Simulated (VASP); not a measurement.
AgCl:

```
CELL_PARAMETERS angstrom
1.86314 -5.55596 0.00000
1.86314 5.55596 0.00000
0.00000 0.00000 3.94205
ATOMIC_POSITIONS crystal
Ag 0.39578 0.60422 0.75000
Ag 0.60422 0.39578 0.25000
Cl 0.86592 0.13408 0.25000
Cl 0.13408 0.86592 0.75000
```

Base run:

* Program: VASP 6.6.1
* Functional: PBE
* Potentials or basis: VASP PAW PBE potentials, release 64 (Ag, Cl)
* Cutoff: 520 eV
* k mesh: 8 × 8 × 6
* Occupations: gaussian, width 0.01 eV
* Spin: no spin polarisation

Its results: band gap on the k mesh 0.45 eV (least direct gap 1.97 eV); pressure 1.6 GPa; largest force 0.013 eV/Å.

**Question.** The run is repeated on the same cell with these changes: functional from PBE to r2SCAN. What comes out?

**Answer.** Band gap on the k mesh 0.96 eV (least direct gap 2.53 eV); pressure -0.1 GPa; largest force 0.008 eV/Å.

Caveats: semilocal functionals underestimate gaps, and a narrow one can read as zero (at least some runs); the PAW data sets were made with another functional, which shifts forces and pressure a little (at least some runs).

A k mesh can miss the band edges.

Wall times with 4 atoms in the input: PBE single point, 3.2 min; r2SCAN single point, 9.5 min. They ran on one MPI rank of Intel Xeon Platinum 8488C (Sapphire Rapids). Launch command: `mpirun -np 1 vasp_std > vasp.out`. The times give a sense of scale, and aren't a controlled comparison. The hosts were shared with other jobs, which can slow a run.
